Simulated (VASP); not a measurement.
B3Sb2N, 6 atoms in the cell. It takes space group I-4m2 (No. 119, tetragonal). The conventional cell has a = 3.397 Å, b = 3.397 Å, c = 14.339 Å, α = 90.00°, β = 90.00°, γ = 90.00°. Within 2.5 Å of N (site symmetry -4m2) lie 4 B at 1.89 Å. Within 2.5 Å of B (site symmetry 2mm) lie 2 N at 1.89 Å and 2 Sb at 2.19 Å. B (site symmetry -4m2) has 4 Sb at 2.18 Å within 2.9 Å. Within 2.9 Å of Sb (site symmetry 2mm) lie 4 B at 2.18 to 2.19 Å. 

- Program: VASP 6.6.1
- Task: single point
- Functional: r2SCAN
- Potentials or basis: VASP PAW PBE potentials, release 64 (N, B, Sb)
- Cutoff: 660 eV
- k mesh: 10 × 10 × 10
- Occupations: fermi-dirac, width 0.02 eV
- Spin: no spin polarisation
- Dipole correction: no
- Further INCAR settings: ALGO = Normal; EDIFF = 1e-06; NBANDS = 21

Potentials or basis: VASP PAW PBE potentials, release 64 (N, B, Sb).

The run is started by

```sh
$ cat potpaw_PBE.64/N/POTCAR potpaw_PBE.64/B/POTCAR potpaw_PBE.64/Sb/POTCAR > POTCAR
$ cp INCAR.step1 INCAR
$ mpirun -np 1 vasp_std > vasp.out
$ cp INCAR.step2 INCAR
$ mpirun -np 1 vasp_std > vasp.out
```

Hardware: 1 thread of Oxide Virtual Turin-like Processor, with other jobs on the host.

Task: Estimate the wall time of this run.

Result: Wall time 41 min on 1 thread of Oxide Virtual Turin-like Processor (shared host), peak memory 0.77 GiB. Counts: k points 102.
